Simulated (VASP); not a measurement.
Input of a VASP 6.6.1 run:

The input INCAR:

```
SYSTEM = CoNiO2
PREC     = Accurate       ! precision mode
ENCUT    = 520            ! plane-wave cutoff, eV
EDIFF    = 1E-6           ! SCF threshold, eV
ISMEAR   = -1             ! smearing method
SIGMA    = 0.05           ! smearing width, eV
LREAL    = .FALSE.        ! projectors in reciprocal space
LASPH    = .TRUE.         ! aspherical terms in the spheres
NELM     = 150            ! most SCF steps
ALGO     = Normal         ! electronic algorithm
ISIF     = 2              ! what is computed and relaxed
LWAVE    = .FALSE.        ! write WAVECAR
LCHARG   = .FALSE.        ! write CHGCAR
ISPIN    = 2              ! spin polarisation
MAGMOM   = 1 2 0 0        ! initial moments
LORBIT   = 11             ! projections on sites
LMAXMIX  = 4              ! l up to which the mixer works
GGA      = PS             ! functional
NBANDS   = 28             ! bands
```

File KPOINTS:

```
regular mesh
0
G
  9 9 6
  0 0 0
```

Contents of POSCAR:

```
CoNiO2
1.0
    2.8814017691      0.0000000000      0.0000000000
    0.0000000000      2.8814017691      0.0000000000
    0.0000000000      0.0000000000      4.1110924504
Ni Co O
1 1 2
Direct
    0.0000000000      0.0000000000      0.0000000000
    0.5000000000      0.5000000000      0.5000000000
    0.0000000000      0.0000000000      0.5000000000
    0.5000000000      0.5000000000      0.0000000000
```

Potentials or basis: VASP PAW PBE potentials, release 64 (Ni, Co, O).

Launch:

```sh
$ cat potpaw_PBE.64/Ni/POTCAR potpaw_PBE.64/Co/POTCAR potpaw_PBE.64/O/POTCAR > POTCAR
$ mpirun -np 1 vasp_std > vasp.out
```

**Question.** Estimate the net moment.

**Answer.** 2.86 μB per cell.

**Question.** What does it give for the pressure?

**Answer.** 4.6 GPa.

**Question.** What does it give for the site moments?

**Answer.** Ni +0.65; Co +1.91; O +0.14, +0.11 μB.

Stress tensor (GPa, compression positive):
```
4.75 0.00 0.00
0.00 4.75 0.00
0.00 0.00 4.27
```

Caveat: the cell stands under pressure; the PAW data sets were made with another functional, which shifts forces and pressure a little.

The PBEsol single point behind this (4 atoms in its input) took 2.8 min (wall time) on one MPI rank of Intel Xeon 8481C. The host was shared with other jobs.
